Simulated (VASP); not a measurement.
# PbS2 (Fm-3m) in VASP: settings compared

Aim: see how the results for PbS2 move with the level of theory and the settings. Levels: r2SCAN, PBE, LDA. Tasks: single point.

Program: VASP 6.6.1. These are calculated values, not measurements. Logs are shortened: lines on timing, memory, paths and dates and some standing lists are left out, and cuts for length are marked.

## Step 1: The cell of the first run

Symmetry: Fm-3m, No. 225, cubic system. Conventional cell: a = 6.730 Å, b = 6.730 Å, c = 6.730 Å, α = 90.00°, β = 90.00°, γ = 90.00°. Within 3.8 Å of Pb (site symmetry m-3m) lie 8 S at 2.91 Å. S (site symmetry -43m) has 4 Pb at 2.91 Å and 6 S at 3.37 Å within 3.8 Å.

## Step 2: Single point, r2SCAN

POSCAR reads:

```
PbS2
1.0
    0.0000000000      3.3652050380      3.3652050380
    3.3652050380      0.0000000000      3.3652050380
    3.3652050380      3.3652050380      0.0000000000
Pb S
1 2
Direct
    0.0000000000      0.0000000000      0.0000000000
    0.2500000000      0.2500000000      0.2500000000
    0.7500000000      0.7500000000      0.7500000000
```

INCAR.step1 reads:

```
PREC = Accurate
ENCUT = 550
ISMEAR = -1
SIGMA = 0.02
LREAL = False
LASPH = True
NELM = 120
NBANDS = 20
GGA = PE
ALGO = Normal
EDIFF = 1E-5
LWAVE = True
LCHARG = False
GGA_COMPAT = False
```

INCAR.step2 reads:

```
PREC = Accurate
ENCUT = 550
EDIFF = 1E-6
ISMEAR = -1
SIGMA = 0.02
LREAL = False
LASPH = True
NELM = 120
ALGO = Normal
ISIF = 2
LWAVE = False
LCHARG = False
METAGGA = R2SCAN
LMIXTAU = True
NBANDS = 20
ISTART = 1
GGA_COMPAT = False
```

KPOINTS reads:

```
Automatic mesh
0
Gamma
  6 6 6
```

Potentials or basis: VASP PAW PBE potentials, release 64 (Pb_d, S).

The run is started by

```console
cat potpaw_PBE.64/Pb_d/POTCAR potpaw_PBE.64/S/POTCAR > POTCAR
cp INCAR.step1 INCAR
mpirun -np 1 vasp_std > vasp.out
cp INCAR.step2 INCAR
mpirun -np 1 vasp_std > vasp.out
```

OUTCAR:

```text
PREC = Accurate
   ENCUT = 550
   EDIFF = 1E-6
   ISMEAR = -1
   LREAL = False
   LASPH = True
   NELM = 120
   ISIF = 2
   METAGGA = R2SCAN
   ISTART = 1

 ion  position               nearest neighbor table
   1  0.000  0.000  0.000-   2 2.91   3 2.91   3 2.91   3 2.91   3 2.91   2 2.91   2 2.91   2 2.91

   2  0.250  0.250  0.250-   1 2.91   1 2.91   1 2.91   1 2.91
   3  0.750  0.750  0.750-   1 2.91   1 2.91   1 2.91   1 2.91

  LATTYP: Found a face centered cubic cell.
 ALAT       =     6.7304100760

  Lattice vectors:

 A1 = (   0.0000000000,   3.3652050380,   3.3652050380)
 A2 = (   3.3652050380,   0.0000000000,   3.3652050380)
 A3 = (   3.3652050380,   3.3652050380,   0.0000000000)

Analysis of symmetry for initial positions (statically):
=====================================================================
 Subroutine PRICEL returns:
 Original cell was already a primitive cell.

 Routine SETGRP: Setting up the symmetry group for a
 face centered cubic supercell.

 Subroutine GETGRP returns: Found 48 space group operations
 (whereof 48 operations were pure point group operations)
 out of a pool of 48 trial point group operations.

The static configuration has the point symmetry O_h .

Analysis of symmetry for dynamics (positions and initial velocities):
=====================================================================
 Subroutine PRICEL returns:
 Original cell was already a primitive cell.

 Routine SETGRP: Setting up the symmetry group for a
 face centered cubic supercell.

 Subroutine GETGRP returns: Found 48 space group operations
 (whereof 48 operations were pure point group operations)
 out of a pool of 48 trial point group operations.

The dynamic configuration has the point symmetry O_h .

 Subroutine INISYM returns: Found 48 space group operations
 (whereof 48 operations are pure point group operations),
 and found     1 'primitive' translations

----------------------------------------------------------------------------------------

                                     Primitive cell

  volume of cell :      76.2192

  direct lattice vectors                    reciprocal lattice vectors
     0.000000000  3.365205038  3.365205038    -0.148579357  0.148579357  0.148579357
     3.365205038  0.000000000  3.365205038     0.148579357 -0.148579357  0.148579357
     3.365205038  3.365205038  0.000000000     0.148579357  0.148579357 -0.148579357

  length of vectors
     4.759118605  4.759118605  4.759118605     0.257346995  0.257346995  0.257346995

  position of ions in fractional coordinates (direct lattice)
     0.000000000  0.000000000  0.000000000
     0.250000000  0.250000000  0.250000000
     0.750000000  0.750000000  0.750000000

  ion indices of the primitive-cell ions
   primitive index   ion index
                 1           1
                 2           2
                 3           3

----------------------------------------------------------------------------------------

 KPOINTS: Automatic mesh

Automatic generation of k-mesh.
 Grid dimensions read from file:
 generate k-points for:    6    6    6

 Generating k-lattice:

  Cartesian coordinates                     Fractional coordinates (reciprocal lattice)
    -0.024763226  0.024763226  0.024763226     0.166666667  0.000000000  0.000000000
     0.024763226 -0.024763226  0.024763226     0.000000000  0.166666667  0.000000000
     0.024763226  0.024763226 -0.024763226     0.000000000  0.000000000  0.166666667

  Length of vectors
     0.042891166  0.042891166  0.042891166

  Shift w.r.t. Gamma in fractional coordinates (k-lattice)
     0.000000000  0.000000000  0.000000000

 Subroutine IBZKPT returns following result:
 ===========================================

 Found     16 irreducible k-points:

 Following reciprocal coordinates:
            Coordinates               Weight
  0.000000  0.000000  0.000000      1.000000
  0.166667  0.000000  0.000000      8.000000
  0.333333  0.000000  0.000000      8.000000
  0.500000  0.000000  0.000000      4.000000
  0.166667  0.166667  0.000000      6.000000
  0.333333  0.166667  0.000000     24.000000
[... 8 lines left out ...]
 -0.333333  0.333333  0.166667     24.000000
 -0.333333  0.500000  0.166667     12.000000
   k-points           NKPTS =     16   k-points in BZ     NKDIM =     16   number of bands    NBANDS=     20
   number of dos      NEDOS =    301   number of ions     NIONS =      3
   total plane-waves  NPLWV =  46656
   dimension x,y,z NGX =    36 NGY =   36 NGZ =   36
   dimension x,y,z NGXF=    72 NGYF=   72 NGZF=   72
   ions per type =               1   2
   NGX,Y,Z   is equivalent  to a cutoff of  12.58, 12.58, 12.58 a.u.
   NGXF,Y,Z  is equivalent  to a cutoff of  25.15, 25.15, 25.15 a.u.
 SYSTEM =  unknown system
   PREC   = accura    normal or accurate (medium, high low for compatibility)
   ISTART =      1    job   : 0-new  1-cont  2-samecut
   ICHARG =      0    charge: 1-file 2-atom 10-const
   ISPIN  =      1    spin polarized calculation?
   LNONCOLLINEAR =      F non collinear calculations
   LSORBIT =      F    spin-orbit coupling
   LASPH  =      T    aspherical Exc in radial PAW
   ENCUT  =  550.0 eV  40.42 Ry    6.36 a.u.   9.10  9.10  9.10*2*pi/ulx,y,z
   NELM   =    120;   NELMIN=  2; NELMDL=  0     # of ELM steps
   EDIFF  = 0.1E-05   stopping-criterion for ELM
   LREAL  =      F    real-space projection
   EDIFFG = 0.1E-04   stopping-criterion for IOM
   NSW    =      0    number of steps for IOM
   IBRION =     -1    ionic relax: 0-MD 1-quasi-New 2-CG
   NFREE  =      0    steps in history (QN), initial steepest desc. (CG)
   ISIF   =      2    stress and relaxation
   ISYM   =      2    0-nonsym 1-usesym 2-fastsym
   POTIM  = 0.5000    time-step for ionic-motion
   TEBEG  =    0.0;   TEEND  =   0.0 temperature during run
   PSTRESS=    0.0 pullay stress
   NELECT =      26.0000    total number of electrons
   NUPDOWN=      -1.0000    fix difference up-down
   EMIN   =  10.00;   EMAX   =-10.00  energy-range for DOS
   EFERMI =   0.00;   METHOD = LEGACY
   ISMEAR =    -1;   SIGMA  =   0.02  broadening in eV -4-tet -1-fermi 0-gaus
   EFERMI_NEDOS =   21; number of points for ismear=-14 and -15
   IALGO  =     38    algorithm
   IMIX   =      4    mixing-type and parameters
     AMIX     =   0.40;   BMIX     =  1.00
     AMIX_MAG =   1.60;   BMIX_MAG =  1.00
  volume/ion in A,a.u.               =      25.41       171.45
  Fermi-wavevector in a.u.,A,eV,Ry     =   1.143873  2.161606 17.802476  1.308445
  Thomas-Fermi vector in A             =   2.280567
   LORBIT       =      0    0 simple, 1 ext, 2 COOP (PROOUT), +10 PAW based schemes
   METAGGA = R2SCAN    functional components
   LHFCALC =     F    Hartree Fock is set to
   AEXX    =    0.0000 exact exchange contribution
   IVDW    =     0    specifies the selected vdW correction
   LEPSILON=     F    determine dielectric tensor
   LRPA    =     F    only Hartree local field effects (RPA)
 non-spin polarized calculation
  energy-cutoff  :      550.00
  volume of cell :       76.22
 maximum number of plane-waves:      2252
   NGX = 19   NGY = 19   NGZ = 19

 number of electron      26.0000002 magnetization

 Free energy of the ion-electron system (eV)
  ---------------------------------------------------
  ext. energy  EPLUGINS =         0.00000000
  ---------------------------------------------------
  free energy    TOTEN  =       -71.48079348 eV

  energy without entropy =      -71.47464947  energy(sigma->0) =      -71.47772147

 E-fermi :   3.9062     XC(G=0):  -9.9282

 val. band max:        3.8727473344   @ k =  -0.3333   0.3333   0.1667
 cond. band min:       3.9514403360   @ k =   0.5000   0.3333   0.1667
 fundamental gap:      0.0786930016
 Fermi energy:         3.9062105136

 k-point     1 :       0.0000    0.0000    0.0000
  band No.  band energies     occupation
      1     -12.7956      2.00000
      2     -12.7956      2.00000
      3     -12.7956      2.00000
      4     -12.7360      2.00000
      5     -12.7360      2.00000
      6      -9.9873      2.00000
[... 12 lines left out ...]
     19      11.5714      0.00000
     20      11.7066      0.00000

 k-point     2 :       0.1667    0.0000    0.0000
  band No.  band energies     occupation
      1     -12.8104      2.00000
      2     -12.7914      2.00000
      3     -12.7914      2.00000
      4     -12.7358      2.00000
      5     -12.7358      2.00000
      6      -9.7941      2.00000
[... 12 lines left out ...]
     19      12.0805      0.00000
     20      12.5929      0.00000

 k-point     3 :       0.3333    0.0000    0.0000
  band No.  band energies     occupation
      1     -12.8428      2.00000
      2     -12.7843      2.00000
      3     -12.7843      2.00000
      4     -12.7341      2.00000
      5     -12.7341      2.00000
      6      -9.2344      2.00000
[... 12 lines left out ...]
     19      13.2148      0.00000
     20      13.2148      0.00000

 k-point     4 :       0.5000    0.0000    0.0000
  band No.  band energies     occupation
      1     -12.8603      2.00000
      2     -12.7815      2.00000
      3     -12.7815      2.00000
      4     -12.7326      2.00000
      5     -12.7325      2.00000
      6      -8.4683      2.00000
[... 12 lines left out ...]
     19      13.3528      0.00000
     20      13.3528      0.00000

 k-point     5 :       0.1667    0.1667    0.0000
  band No.  band energies     occupation
      1     -12.8193      2.00000
      2     -12.7875      2.00000
      3     -12.7875      2.00000
      4     -12.7383      2.00000
      5     -12.7336      2.00000
      6      -9.7366      2.00000
[... 12 lines left out ...]
     19      12.4940      0.00000
     20      12.8912      0.00000
[... 169 lines left out ...]
      6      -8.6607      2.00000
[... 12 lines left out ...]
     19      12.6096      0.00000
     20      13.9533      0.00000

 k-point    14 :       0.5000    0.3333    0.1667
  band No.  band energies     occupation
      1     -12.8479      2.00000
      2     -12.7968      2.00000
      3     -12.7719      2.00000
      4     -12.7401      2.00000
      5     -12.7312      2.00000
      6      -8.8525      2.00000
[... 12 lines left out ...]
     19      13.2959      0.00000
     20      14.3134      0.00000

 k-point    15 :      -0.3333    0.3333    0.1667
  band No.  band energies     occupation
      1     -12.8369      2.00000
      2     -12.8181      2.00000
      3     -12.7679      2.00000
      4     -12.7393      2.00000
      5     -12.7320      2.00000
      6      -8.2530      2.00000
[... 12 lines left out ...]
     19      14.0481      0.00000
     20      14.4425      0.00000

 k-point    16 :      -0.3333    0.5000    0.1667
  band No.  band energies     occupation
      1     -12.8615      2.00000
      2     -12.7975      2.00000
      3     -12.7625      2.00000
      4     -12.7425      2.00000
      5     -12.7298      2.00000
      6      -8.4227      2.00000
[... 12 lines left out ...]
     19      13.5839      0.00000
     20      14.0102      0.00000

------------------------ aborting loop because EDIFF is reached ----------------------------------------

  FORCE on cell =-STRESS in cart. coord.  units (eV):
  Direction    XX          YY          ZZ          XY          YZ          ZX
  --------------------------------------------------------------------------------------
  -------------------------------------------------------------------------------------
  Total        0.0252585      0.0252585      0.0252585      0.0000000      0.0000000      0.0000000
  in kB        0.5309496      0.5309496      0.5309496      0.0000000      0.0000000      0.0000000
  external PRESSURE =       0.5309496 kB  Pullay stress =       0.0000000 kB

 VOLUME and BASIS-vectors are now :
 -----------------------------------------------------------------------------
  energy-cutoff  :      550.00
  volume of cell :       76.22
      direct lattice vectors                 reciprocal lattice vectors
     0.000000000  3.365205038  3.365205038    -0.148579357  0.148579357  0.148579357
     3.365205038  0.000000000  3.365205038     0.148579357 -0.148579357  0.148579357
     3.365205038  3.365205038  0.000000000     0.148579357  0.148579357 -0.148579357

 POSITION                                       TOTAL-FORCE (eV/Angst)
 -----------------------------------------------------------------------------------
      0.00000      0.00000      0.00000         0.000000      0.000000      0.000000
      1.68260      1.68260      1.68260         0.000000      0.000000     -0.000000
      5.04781      5.04781      5.04781        -0.000000     -0.000000      0.000000
 -----------------------------------------------------------------------------------
    total drift:                               -0.000000      0.000000      0.000000

  FREE ENERGIE OF THE ION-ELECTRON SYSTEM (eV)
  ---------------------------------------------------
  free  energy   TOTEN  =       -71.4807934772 eV

  energy  without entropy=      -71.4746494669  energy(sigma->0) =      -71.47772147
```

Run time: 2 min. Hardware: 1 thread of Intel Xeon (Emerald Rapids), shared host; peak memory 0.22 GiB.

Results:

- Free energy: -71.4808 eV
- Pressure: 0.1 GPa
- Band gap on the k mesh: zero (bands 13 and 14 overlap by 1.32 eV)

Caveat: the structure was generated, so it needn't be the stable form of PbS2; the PAW data sets were made with another functional, which shifts forces and pressure a little; spin-orbit coupling is left out, which moves the levels of the heavy elements.

## Step 3: Single point, PBE, non-collinear spin, zero start, spin-orbit coupling

INCAR reads:

```
SYSTEM = PbS2
PREC = Accurate
ENCUT = 500
EDIFF = 1E-6
ISMEAR = -1
SIGMA = 0.02
LREAL = .FALSE.
LASPH = .TRUE.
NELM = 200
ALGO = Normal
ISIF = 2
LWAVE = .FALSE.
LCHARG = .FALSE.
MAGMOM = 0 0 0 0 0 0 0 0 0
LORBIT = 11
LSORBIT = .TRUE.
GGA_COMPAT = .FALSE.
LORBMOM = .TRUE.
GGA = PE
NBANDS = 39
```

KPOINTS reads:

```
regular mesh
0
G
  4 4 4
  0 0 0
```

POSCAR is that of step 2.

Potentials or basis: VASP PAW PBE potentials, release 64 (Pb_d, S).

The run is started by

```console
cat potpaw_PBE.64/Pb_d/POTCAR potpaw_PBE.64/S/POTCAR > POTCAR
mpirun -np 1 vasp_ncl > vasp.out
```

It took 70 s on 1 thread of Intel Xeon 8481C, shared host; peak memory 0.39 GiB.

The run converged. Its results:

* Free energy: -11.2601 eV
* Pressure: 0.8 GPa
* Net moment: 0.00 μB per cell
* Valence electrons inside the program's atomic spheres: Pb 11.82; S 3.61

Moments on the atoms (μB; x, y, z):
```
Pb  0.00 0.00 0.00
S   0.00 0.00 0.00
S   0.00 0.00 0.00
```

Caveat: the k points lie up to 0.40 Å⁻¹ apart; the structure was generated, so it needn't be the stable form of PbS2.

## Step 4: Single point, LDA

INCAR reads:

```
SYSTEM = PbS2
PREC     = Accurate       ! precision mode
ENCUT    = 500            ! plane-wave cutoff, eV
EDIFF    = 1E-6           ! SCF threshold, eV
ISMEAR   = -1             ! smearing method
SIGMA    = 0.02           ! smearing width, eV
LREAL    = .FALSE.        ! projectors in reciprocal space
LASPH    = .TRUE.         ! aspherical terms in the spheres
NELM     = 120            ! most SCF steps
ALGO     = Normal         ! electronic algorithm
ISIF     = 2              ! what is computed and relaxed
LWAVE    = .FALSE.        ! write WAVECAR
LCHARG   = .FALSE.        ! write CHGCAR
NBANDS   = 20             ! bands
GGA_COMPAT= .FALSE.
```

KPOINTS reads:

```
regular mesh
0
G
  6 6 6
  0 0 0
```

POSCAR is that of step 3.

Potentials or basis: VASP PAW LDA potentials, release 64 (Pb_d, S).

The run is started by

```console
cat potpaw_LDA.64/Pb_d/POTCAR potpaw_LDA.64/S/POTCAR > POTCAR
mpirun -np 1 vasp_std > vasp.out
```

Run time: 10 s. Hardware: 1 thread of Intel Xeon 8481C, shared host; peak memory 0.18 GiB.

The run converged. Its results:

```
Free energy            : -12.7639 eV
Pressure               : -3.1 GPa
Band gap on the k mesh : zero (bands 13 and 14 overlap by 1.33 eV)
```

Levels at points of the mesh, in eV from the Fermi level:
| k point | band 9 | band 10 | band 11 | band 12 | band 13 | band 14 | band 15 | band 16 | band 17 | band 18 |
| --- | --- | --- | --- | --- | --- | --- | --- | --- | --- | --- |
| (0.00, 0.00, 0.00) | -2.19 | -2.19 | -2.19 | -1.06 | -1.06 | -1.06 | 2.66 | 2.66 | 2.66 | 7.01 |
| (0.50, 0.00, 0.00) | -2.62 | -2.62 | -2.50 | -1.52 | -1.52 | 0.75 | 4.76 | 4.76 | 5.89 | 7.53 |
| (0.50, 0.50, 0.00) | -3.98 | -3.98 | -1.06 | 0.23 | 0.23 | 0.47 | 3.49 | 6.21 | 6.21 | 6.73 |

Caveat: the cell stands under tension; the structure was generated, so it needn't be the stable form of PbS2; spin-orbit coupling is left out, which moves the levels of the heavy elements.

[end of part 1 of 2]

The gap in the log of VASP goes by the Fermi energy; the results here count the filled bands.